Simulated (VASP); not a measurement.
## B2AsN: single point with PBE

Crystal: B2AsN.

```xyz
4
Lattice="2.9886 0.0000 0.0000 0.0000 2.9886 0.0000 0.0000 0.0000 4.2745" Properties=species:S:1:pos:R:3 pbc="T T T"
N     0.0000    0.0000    0.0000
B     0.0000    1.4943    3.4254
B     1.4943    0.0000    0.8491
As    1.4943    1.4943    2.1372
```

- Program: VASP 6.6.1
- Task: single point
- Functional: PBE
- Potentials or basis: VASP PAW PBE potentials, release 64 (N, B, As)
- Cutoff: 600 eV
- k mesh: 6 × 6 × 6
- Occupations: fermi-dirac, width 0.02 eV
- Spin: no spin polarisation

- Pressure: 3.5 GPa
- Largest force: 0.371 eV/Å
- Band gap on the k mesh: zero (filled and empty bands touch)

Forces on the atoms (eV/Å):
```
N    0.000  0.000  0.000
B    0.000  0.000  0.371
B    0.000  0.000 -0.371
As   0.000  0.000  0.000
```

Stress tensor (GPa, compression positive):
```
3.15 0.00 0.00
0.00 3.15 0.00
0.00 0.00 4.19
```

Levels at points of the mesh, in eV from the Fermi level:
```
           k point  band 6  band 7  band 8  band 9  band 10  band 11
(0.00, 0.00, 0.00)   -1.33   -0.03   -0.01   -0.01     2.78     4.05
(0.50, 0.00, 0.00)   -6.08   -5.27   -0.82    3.27     4.36     5.00
(0.50, 0.50, 0.00)   -5.51   -5.51   -4.32    1.12     1.26     2.57
(0.00, 0.00, 0.50)   -4.60   -1.58   -1.58    0.96     2.73     5.66
(0.50, 0.00, 0.50)   -3.23   -2.85   -0.50    1.60     4.69     5.65
(0.50, 0.50, 0.50)   -6.97   -6.87   -6.62    4.50     5.49     5.49
```

Wall time 29 s on 1 thread of Intel Xeon 8481C, on a shared host, peak memory 0.17 GiB.

Caveat: the cell stands under pressure; semilocal functionals underestimate gaps, and a narrow one can read as zero.
